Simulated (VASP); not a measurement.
# Ir (P6/mmm) in VASP: further runs, part 2 of 2

VASP 6.6.1. The steps go on from the part before.

## (3) Single point, PBE, collinear spin (14.96 Å³/atom)

This run uses another cell than the first one, of 14.96 Å³/atom.

Contents of INCAR:

```
  PREC = Accurate
  ENCUT = 520
  EDIFF = 1E-7
  ISMEAR = -1
  SIGMA = 0.05
  LREAL = False
  LASPH = True
  NELM = 150
  ALGO = Normal
  ISIF = 2
  LWAVE = False
  LCHARG = False
  ISPIN = 2
  MAGMOM = 1 1 1
  LORBIT = 11
  LMAXMIX = 4
  GGA = PE
  NBANDS = 24
```

Contents of KPOINTS:

```
Automatic mesh
0
Gamma
  11 11 15
```

Contents of POSCAR:

```
Ir
1.0
    4.3787963392      0.0000000000      0.0000000000
   -2.1893981696      3.7921488678      0.0000000000
    0.0000000000      0.0000000000      2.7022485971
Ir
3
Direct
    1.0000000000      0.0000000000      0.0000000000
    0.3333333333      0.6666666667      0.5000000000
    0.6666666667      0.3333333333      0.5000000000
```

Potentials or basis: VASP PAW PBE potentials, release 64 (Ir).

Started as:

```sh
> cat potpaw_PBE.64/Ir/POTCAR > POTCAR
> mpirun -np 1 vasp_std > vasp.out
```

OUTCAR:

```text
PREC = Accurate
   ENCUT = 520
   EDIFF = 1E-7
   ISMEAR = -1
   LREAL = False
   LASPH = True
   NELM = 150
   ISIF = 2
   ISPIN = 2
   LORBIT = 11
   GGA = PE

 ion  position               nearest neighbor table
   1  0.000  0.000  0.000-   2 2.87   3 2.87   2 2.87   3 2.87   3 2.87   3 2.87   2 2.87   2 2.87
                             3 2.87   3 2.87   2 2.87   2 2.87
   2  0.333  0.667  0.500-   3 2.53   3 2.53   3 2.53   1 2.87   1 2.87   1 2.87   1 2.87   1 2.87
                             1 2.87
   3  0.667  0.333  0.500-   2 2.53   2 2.53   2 2.53   1 2.87   1 2.87   1 2.87   1 2.87   1 2.87
                             1 2.87

  LATTYP: Found a hexagonal cell.
 ALAT       =     4.3787963392
[... 1525 lines left out ...]
      direct lattice vectors                 reciprocal lattice vectors
     4.378796339  0.000000000  0.000000000     0.228373261  0.131851364  0.000000000
    -2.189398170  3.792148868  0.000000000     0.000000000  0.263702728  0.000000000
     0.000000000  0.000000000  2.702248597     0.000000000  0.000000000  0.370062178

 POSITION                                       TOTAL-FORCE (eV/Angst)
 -----------------------------------------------------------------------------------
      0.00000      0.00000      0.00000        -0.000000      0.000000      0.000000
     -0.00000      2.52810      1.35112        -0.000000      0.000000     -0.000000
      2.18940      1.26405      1.35112         0.000000      0.000000      0.000000
 -----------------------------------------------------------------------------------
    total drift:                                0.000000      0.000000     -0.000000

  FREE ENERGIE OF THE ION-ELECTRON SYSTEM (eV)
  ---------------------------------------------------
  free  energy   TOTEN  =       -25.5761547502 eV

  energy  without entropy=      -25.5346706836  energy(sigma->0) =      -25.55541272

 total charge

# of ion       s       p       d       tot
------------------------------------------
    1        0.609   0.619   6.907   8.134
    2        0.684   0.693   6.967   8.344
    3        0.684   0.693   6.967   8.344
--------------------------------------------------
tot          1.976   2.006  20.841  24.823

 magnetization (x)

# of ion       s       p       d       tot
------------------------------------------
    1        0.000   0.000   0.000   0.000
    2        0.000   0.000   0.000   0.000
    3        0.000   0.000   0.000   0.000
--------------------------------------------------
tot          0.000   0.000   0.000   0.000
```

OSZICAR:

```text
N       E                     dE             d eps       ncg     rms          rms(c)
DAV:   1     0.253702374119E+03    0.25370E+03   -0.11979E+04 12304   0.112E+03
DAV:   2    -0.185907561208E+02   -0.27229E+03   -0.24996E+03 12304   0.333E+02
DAV:   3    -0.267949510896E+02   -0.82042E+01   -0.80029E+01 15408   0.701E+01
DAV:   4    -0.269129532887E+02   -0.11800E+00   -0.11794E+00 14392   0.699E+00
DAV:   5    -0.269164079133E+02   -0.34546E-02   -0.34545E-02 15944   0.126E+00    0.243E+01
DAV:   6    -0.258275484178E+02    0.10889E+01   -0.20767E+00 15224   0.143E+01    0.105E+01
DAV:   7    -0.259957493672E+02   -0.16820E+00   -0.29904E+00 16688   0.156E+01    0.765E+00
DAV:   8    -0.255928911191E+02    0.40286E+00   -0.25668E+00 16864   0.124E+01    0.279E+00
DAV:   9    -0.255809056273E+02    0.11985E-01   -0.56596E-02 15536   0.219E+00    0.123E+00
DAV:  10    -0.255762046687E+02    0.47010E-02   -0.10405E-02 15256   0.929E-01    0.220E-01
DAV:  11    -0.255761471903E+02    0.57478E-04   -0.75769E-04 15768   0.272E-01    0.549E-02
DAV:  12    -0.255761489224E+02   -0.17321E-05   -0.41730E-05 18136   0.482E-02    0.260E-02
DAV:  13    -0.255761524256E+02   -0.35032E-05   -0.32253E-06 15472   0.141E-02    0.770E-03
DAV:  14    -0.255761543937E+02   -0.19681E-05   -0.84285E-07 15280   0.744E-03    0.280E-03
DAV:  15    -0.255761547403E+02   -0.34661E-06   -0.58372E-08  9984   0.203E-03    0.693E-04
DAV:  16    -0.255761547502E+02   -0.98423E-08   -0.11048E-08  8896   0.964E-04
   1 F= -.25576155E+02 E0= -.25555413E+02  d E =-.414841E-01  mag=     0.0000
```

Wall time 3.7 min (1 thread of Intel Xeon Platinum 8488C (Sapphire Rapids), shared host); peak memory 0.32 GiB.

What came out:

```
Free energy                                           : -25.5762 eV
Pressure                                              : 0.4 GPa
Net moment                                            : 0.00 μB per cell
Valence electrons inside the program's atomic spheres : Ir 8.13, 8.34 (each value once)
```

Stress tensor (GPa, compression positive):
```
 0.63  0.00  0.00
 0.00  0.63  0.00
 0.00  0.00 -0.08
```

Levels at points of the mesh, in eV from the Fermi level:
Spin up:
```tsv
k point	band 10	band 11	band 12	band 13	band 14	band 15	band 16	band 17	band 18	band 19
(0.00, 0.00, 0.00)	-2.92	-1.97	-1.97	-1.92	-1.92	1.13	1.13	5.94	7.23	8.31
```
Spin down:
| k point | band 12 | band 13 | band 14 | band 15 | band 16 | band 17 |
| --- | --- | --- | --- | --- | --- | --- |
| (0.00, 0.00, 0.00) | -1.97 | -1.92 | -1.92 | 1.13 | 1.13 | 5.94 |

Caveat: spin-orbit coupling is left out, which moves the levels of the heavy elements.

## (4) Single point, PBE, collinear spin (15.56 Å³/atom)

This run uses another cell than the first one, of 15.56 Å³/atom.

Contents of INCAR:

```
SYSTEM = Ir
PREC = Accurate ; ENCUT = 520
EDIFF = 1E-6 ; ISMEAR = -1
SIGMA = 0.05 ; LREAL = .FALSE.
LASPH = .TRUE. ; NELM = 150
ALGO = Normal ; ISIF = 2
LWAVE = .FALSE. ; LCHARG = .TRUE.
ISPIN = 2 ; MAGMOM = 1 1 1
LORBIT = 11 ; LMAXMIX = 4
GGA = PE ; LELF = .TRUE.
LVHAR = .TRUE. ; NBANDS = 24
```

Contents of KPOINTS:

```
regular mesh
0
G
  11 11 15
  0 0 0
```

Contents of POSCAR:

```
Ir
1.0
    4.4364186885      0.0000000000      0.0000000000
   -2.2182093442      3.8420512861      0.0000000000
    0.0000000000      0.0000000000      2.7378085776
Ir
3
Direct
    1.0000000000      0.0000000000      0.0000000000
    0.3333333333      0.6666666667      0.5000000000
    0.6666666667      0.3333333333      0.5000000000
```

Started as:

```sh
> cat potpaw_PBE.64/Ir/POTCAR > POTCAR
> mpirun -np 1 vasp_std > vasp.out
```

Run time: 2.6 min. Hardware: 1 thread of AMD EPYC 9R45 (Zen 5), shared host; peak memory 0.3 GiB.

The run converged. Its results:

```
Free energy                                           : -25.5138 eV
Pressure                                              : -11.2 GPa
Net moment                                            : 0.00 μB per cell
Valence electrons inside the program's atomic spheres : Ir 8.03, 8.22 (each value once)
```

Stress tensor (GPa, compression positive):
```
-11.36   0.00   0.00
  0.00 -11.36   0.00
  0.00   0.00 -10.83
```

Levels at points of the mesh, in eV from the Fermi level:
Spin up:
| k point | band 10 | band 11 | band 12 | band 13 | band 14 | band 15 | band 16 | band 17 | band 18 | band 19 |
| --- | --- | --- | --- | --- | --- | --- | --- | --- | --- | --- |
| (0.00, 0.00, 0.00) | -2.75 | -1.84 | -1.84 | -1.79 | -1.79 | 1.04 | 1.04 | 5.68 | 6.94 | 8.03 |
Spin down:
| k point | band 12 | band 13 | band 14 | band 15 | band 16 | band 17 |
| --- | --- | --- | --- | --- | --- | --- |
| (0.00, 0.00, 0.00) | -1.84 | -1.79 | -1.79 | 1.04 | 1.04 | 5.68 |

Caveat: the cell stands under tension; spin-orbit coupling is left out, which moves the levels of the heavy elements.

## (5) Single point, PBE, collinear spin (16.15 Å³/atom)

This run uses another cell than the first one, of 16.15 Å³/atom.

Contents of INCAR:

```
SYSTEM = Ir
ALGO     = Normal         ! electronic algorithm
EDIFF    = 1E-6           ! SCF threshold, eV
ENCUT    = 520            ! plane-wave cutoff, eV
GGA      = PE             ! functional
ISIF     = 2              ! what is computed and relaxed
ISMEAR   = -1             ! smearing method
ISPIN    = 2              ! spin polarisation
LASPH    = .TRUE.         ! aspherical terms in the spheres
LCHARG   = .TRUE.         ! write CHGCAR
LELF     = .TRUE.         ! ELF
LMAXMIX  = 4              ! l up to which the mixer works
LORBIT   = 11             ! projections on sites
LREAL    = .FALSE.        ! projectors in reciprocal space
LVHAR    = .TRUE.       
LWAVE    = .FALSE.        ! write WAVECAR
MAGMOM   = 1 1 1          ! initial moments
NBANDS   = 24             ! bands
NELM     = 150            ! most SCF steps
PREC     = Accurate       ! precision mode
SIGMA    = 0.05           ! smearing width, eV
```

Contents of KPOINTS:

```
k-points
0
G
  11 11 15
  0 0 0
```

Contents of POSCAR:

```
Ir
1.0
    4.4925818493      0.0000000000      0.0000000000
   -2.2462909246      3.8906900101      0.0000000000
    0.0000000000      0.0000000000      2.7724680618
Ir
3
Direct
    1.0000000000      0.0000000000      0.0000000000
    0.3333333333      0.6666666667      0.5000000000
    0.6666666667      0.3333333333      0.5000000000
```

Potentials or basis: VASP PAW PBE potentials, release 64 (Ir).

Started as:

```sh
> cat potpaw_PBE.64/Ir/POTCAR > POTCAR
> mpirun -np 1 vasp_std > vasp.out
```

OUTCAR:

```text
SYSTEM = Ir
   EDIFF = 1E-6
   ENCUT = 520
   GGA = PE
   ISIF = 2
   ISMEAR = -1
   ISPIN = 2
   LASPH = .TRUE.
   LORBIT = 11
   LREAL = .FALSE.
   NELM = 150
   PREC = Accurate

 ion  position               nearest neighbor table
   1  0.000  0.000  0.000-   2 2.94   3 2.94   2 2.94   3 2.94   2 2.94   2 2.94   3 2.94   3 2.94
                             3 2.94   3 2.94   2 2.94   2 2.94
   2  0.333  0.667  0.500-   3 2.59   3 2.59   3 2.59   1 2.94   1 2.94   1 2.94   1 2.94   1 2.94
                             1 2.94
   3  0.667  0.333  0.500-   2 2.59   2 2.59   2 2.59   1 2.94   1 2.94   1 2.94   1 2.94   1 2.94
                             1 2.94

  LATTYP: Found a hexagonal cell.
 ALAT       =     4.4925818493
 C/A-ratio  =     0.6171213246

  Lattice vectors:

 A1 = (   4.4925818493,   0.0000000000,   0.0000000000)
 A2 = (  -2.2462909246,   3.8906900101,   0.0000000000)
 A3 = (   0.0000000000,   0.0000000000,   2.7724680618)

Analysis of symmetry for initial positions (statically):
=====================================================================
 Subroutine PRICEL returns:
 Original cell was already a primitive cell.

 Routine SETGRP: Setting up the symmetry group for a
 hexagonal supercell.

 Subroutine GETGRP returns: Found 24 space group operations
 (whereof 24 operations were pure point group operations)
 out of a pool of 24 trial point group operations.

The static configuration has the point symmetry D_6h.

Analysis of symmetry for dynamics (positions and initial velocities):
=====================================================================
 Subroutine PRICEL returns:
 Original cell was already a primitive cell.

 Routine SETGRP: Setting up the symmetry group for a
 hexagonal supercell.

 Subroutine GETGRP returns: Found 24 space group operations
 (whereof 24 operations were pure point group operations)
 out of a pool of 24 trial point group operations.

The dynamic configuration has the point symmetry D_6h.

Analysis of structural, dynamic, and magnetic symmetry:
=====================================================================
 Subroutine PRICEL returns:
 Original cell was already a primitive cell.
[... 159 lines left out ...]

 val. band max:        8.2358687491   @ k =   0.3636  -0.0000   0.2667
 cond. band min:       8.2460780045   @ k =   0.1818  -0.0000   0.4667
 fundamental gap:      0.0102092554
 Fermi energy:         8.2396954564

 spin component 1

 k-point     1 :       0.0000    0.0000    0.0000
  band No.  band energies     occupation
      1      -1.4970      1.00000
      2       2.1532      1.00000
      3       4.0937      1.00000
      4       4.3321      1.00000
      5       4.3321      1.00000
      6       4.3578      1.00000
[... 637 lines left out ...]
     23      21.3408      0.00000
     24      24.1552      0.00000

 [... further k-points ...]

 spin component 2

 k-point     1 :       0.0000    0.0000    0.0000
  band No.  band energies     occupation
      1      -1.4969      1.00000
      2       2.1534      1.00000
      3       4.0939      1.00000
      4       4.3324      1.00000
      5       4.3324      1.00000
      6       4.3580      1.00000
[... 637 lines left out ...]
     23      21.3410      0.00000
     24      24.1552      0.00000

 [... further k-points ...]

------------------------ aborting loop because EDIFF is reached ----------------------------------------

  FORCE on cell =-STRESS in cart. coord.  units (eV):
  Direction    XX          YY          ZZ          XY          YZ          ZX
  --------------------------------------------------------------------------------------
  -------------------------------------------------------------------------------------
  Total       -6.2550024     -6.2550024     -5.7993347     -0.0000000     -0.0000000     -0.0000000
  in kB     -206.7992145   -206.7992145   -191.7341968     -0.0000000     -0.0000000     -0.0000000
  external PRESSURE =    -201.7775419 kB  Pullay stress =       0.0000000 kB

 VOLUME and BASIS-vectors are now :
 -----------------------------------------------------------------------------
  energy-cutoff  :      520.00
  volume of cell :       48.46
      direct lattice vectors                 reciprocal lattice vectors
     4.492581849  0.000000000  0.000000000     0.222589156  0.128511909  0.000000000
    -2.246290925  3.890690010  0.000000000     0.000000000  0.257023818  0.000000000
     0.000000000  0.000000000  2.772468062     0.000000000  0.000000000  0.360689457

 POSITION                                       TOTAL-FORCE (eV/Angst)
 -----------------------------------------------------------------------------------
      0.00000      0.00000      0.00000         0.000000     -0.000000      0.000000
     -0.00000      2.59379      1.38623         0.000000      0.000000     -0.000000
      2.24629      1.29690      1.38623        -0.000000      0.000000      0.000000
 -----------------------------------------------------------------------------------
    total drift:                                0.000000      0.000000     -0.000000

  FREE ENERGIE OF THE ION-ELECTRON SYSTEM (eV)
  ---------------------------------------------------
  free  energy   TOTEN  =       -25.3367697598 eV

  energy  without entropy=      -25.2895699918  energy(sigma->0) =      -25.31316988

 total charge

# of ion       s       p       d       tot
------------------------------------------
    1        0.571   0.531   6.830   7.932
    2        0.643   0.600   6.872   8.115
    3        0.643   0.600   6.872   8.115
--------------------------------------------------
tot          1.858   1.731  20.573  24.162

 magnetization (x)

# of ion       s       p       d       tot
------------------------------------------
    1        0.000  -0.000   0.001   0.001
    2        0.000  -0.000   0.000   0.000
    3        0.000  -0.000   0.000   0.000
--------------------------------------------------
tot          0.000  -0.000   0.002   0.002
```

stdout:

```text
POSCAR found type information on POSCAR Ir
 POSCAR found :  1 types and       3 ions
 scaLAPACK will be used
 LDA part: xc-table for (Slater+PW92), standard interpolation
 POSCAR, INCAR and KPOINTS ok, starting setup
 FFT: planning ... GRIDC
 FFT: planning ... GRID_SOFT
 FFT: planning ... GRID
 WAVECAR not read
 entering main loop
```

It took 2.9 min on 1 thread of AMD EPYC 9R45 (Zen 5), shared host; peak memory 0.31 GiB.

What came out:

```
Free energy                                           : -25.3368 eV
Pressure                                              : -20.2 GPa
Net moment                                            : 0.00 μB per cell
Valence electrons inside the program's atomic spheres : Ir 7.93, 8.12 (each value once)
```

Levels at points of the mesh, in eV from the Fermi level:
Spin up:
```csv
k point,band 11,band 12,band 13,band 14,band 15,band 16,band 17,band 18
"(0.00, 0.00, 0.00)",-1.73,-1.73,-1.68,-1.68,0.97,0.97,5.43,6.67
```
Spin down:
```tsv
k point	band 11	band 12	band 13	band 14	band 15	band 16	band 17	band 18
(0.00, 0.00, 0.00)	-1.73	-1.73	-1.68	-1.68	0.97	0.97	5.43	6.67
```

Caveat: the cell stands under tension; spin-orbit coupling is left out, which moves the levels of the heavy elements.

## (6) Overview

```tsv
cell	gap on the mesh (eV)	pressure (GPa)	moment (μB)
a = 4.320, b = 4.320, c = 2.666 Å, angles 90.0, 90.0, 120.0°, 3 atoms	none	15.2	0.00
a = 4.379, b = 4.379, c = 2.702 Å, angles 90.0, 90.0, 120.0°, 3 atoms	none	0.4	0.00
a = 4.436, b = 4.436, c = 2.738 Å, angles 90.0, 90.0, 120.0°, 3 atoms	none	-11.2	0.00
a = 4.493, b = 4.493, c = 2.772 Å, angles 90.0, 90.0, 120.0°, 3 atoms	none	-20.2	0.00
```

Alike in all rows: task single point; level PBE; potentials or basis VASP PAW PBE potentials, release 64 (Ir); spin collinear; k mesh 11 × 11 × 15; cutoff (eV) 520; smearing fermi-dirac 0.05 eV.

Caveats: spin-orbit coupling is left out, which moves the levels of the heavy elements; the cell stands under tension (at least some runs); the cell stands under pressure (at least some runs).

Total energies depend on the potentials used, so only differences within one code and one set of settings carry meaning.
